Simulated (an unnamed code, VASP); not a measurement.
One calculation of AlGa3P4, two programs

The input POSCAR:

```
AlGa3P4
1.0
    6.4003002004     -1.9311682312     -0.0013966926
    6.4003002004      1.9311682312     -0.0013966926
   -1.1651275737      0.0000000000      6.5804794911
Al Ga P
1 3 4
Direct
    0.0000748697      0.0000748697      0.0004259902
    0.5001583778      0.5001583778      0.5000139165
    0.2497425292      0.2497425292      0.7495216143
    0.7500976889      0.7500976889      0.2502732879
    0.5625295875      0.5625295875      0.1876464941
    0.0623922780      0.0623922780      0.6873535307
    0.8123063929      0.8123063929      0.9372778729
    0.3126982760      0.3126982760      0.4374872933
```

INCAR.step1

```
PREC = Accurate
ENCUT = 520
ISMEAR = 0
SIGMA = 0.01
LREAL = False
LASPH = True
NELM = 80
NBANDS = 41
GGA = PE
ALGO = Normal
EDIFF = 1E-4
LWAVE = True
LCHARG = False
```

Contents of INCAR.step2:

```
PREC = Accurate
ENCUT = 520
EDIFF = 1E-6
ISMEAR = 0
SIGMA = 0.01
LREAL = False
LASPH = True
NELM = 80
ALGO = Normal
ISIF = 2
LWAVE = False
LCHARG = True
METAGGA = R2SCAN
LMIXTAU = True
LELF = True
LVHAR = True
NBANDS = 41
ISTART = 1
```

KPOINTS

```
Automatic mesh
0
Gamma
  8 8 4
```

Input for the unnamed code:

```yaml
crystal:
  lattice:
    - [6.4003002004, -1.9311682312, -0.0013966926]
    - [6.4003002004, 1.9311682312, -0.0013966926]
    - [-1.1651275737, 0.0, 6.5804794911]
  atoms:
    - { symbol: Al, position: [7.48697e-05, 7.48697e-05, 0.0004259902] }
    - { symbol: Ga, position: [0.5001583778, 0.5001583778, 0.5000139165] }
    - { symbol: Ga, position: [0.2497425292, 0.2497425292, 0.7495216143] }
    - { symbol: Ga, position: [0.7500976889, 0.7500976889, 0.2502732879] }
    - { symbol: P, position: [0.5625295875, 0.5625295875, 0.1876464941] }
    - { symbol: P, position: [0.062392278, 0.062392278, 0.6873535307] }
    - { symbol: P, position: [0.8123063929, 0.8123063929, 0.9372778729] }
    - { symbol: P, position: [0.312698276, 0.312698276, 0.4374872933] }
kpoints:
  mp_grid: { grid: [8, 8, 4] }
  band_path:
    path:
      - [0.0, 0.0, 0.0]
      - [-0.2734757242, 0.2734757242, 0.0]
      - [-0.7265242758, -0.2734757242, 0.0]
      - [-0.5, -0.5, 0.0]
      - [-0.5, -0.5, 0.5]
      - [-0.7343736815, -0.2656263185, 0.5]
      - [-0.2656263185, 0.2656263185, 0.5]
      - [0.0, 0.0, 0.5]
      - [-0.5, 0.0, 0.5]
      - [0.447917, 0.447917, -0.109375]
    npoints: 1
hamiltonian:
  xc: r2scan
scf:
  occupations: { method: fixed }
  n_extra_bands: 6
output:
  forces: true
  stress: true
  eigenvalues: true
```

Alike in both runs: task single point; functional r2SCAN; k mesh 8 × 8 × 4; no spin polarisation.

|  | VASP | unnamed code |
| --- | --- | --- |
| version | VASP 6.6.1 | unnamed code |
| potentials or method | VASP PAW PBE potentials, release 64 (Al, Ga_d, P) | plane waves, PAW |
| plane-wave cutoff (eV) | 520 | 500 |
| occupations | gaussian, width 0.01 eV | fixed |
| valence electrons in the cell | 62 | 62 |

```tsv
	VASP	unnamed code	unnamed code less VASP
gap on the k mesh at the Fermi level (eV)	1.91	1.90	-0.003
pressure (GPa)	-0.1	0.0	+0.12
traceless stress, the component that is largest in VASP (GPa)	-0.04	-0.05	-0.015
rms of the force components (eV/Å)	0.009	0.001	-0.0079
```

VASP's potentials were made for PBE, not for r2SCAN. Atom by atom the forces differ by 0.009 eV/Å (rms over components).

How long it took:

|  | unnamed code | VASP |
| --- | --- | --- |
| wall time | 28 s | not given |
| run on | 4 threads | 1 core |
| processor | Arm Neoverse V2 | Intel Xeon 6975P-C (Granite Rapids) |
| launch command | `dft run input.yaml --threads 4 --pin off --max-ram 6451MiB --backend cpu --events-out ev --progress --plain --runs-dir out` | `mpirun -np 1 vasp_std > vasp.out` |

Each run was timed once on a shared host, so it is rough. A time includes anything else that the run computed. The unnamed code was a development build.
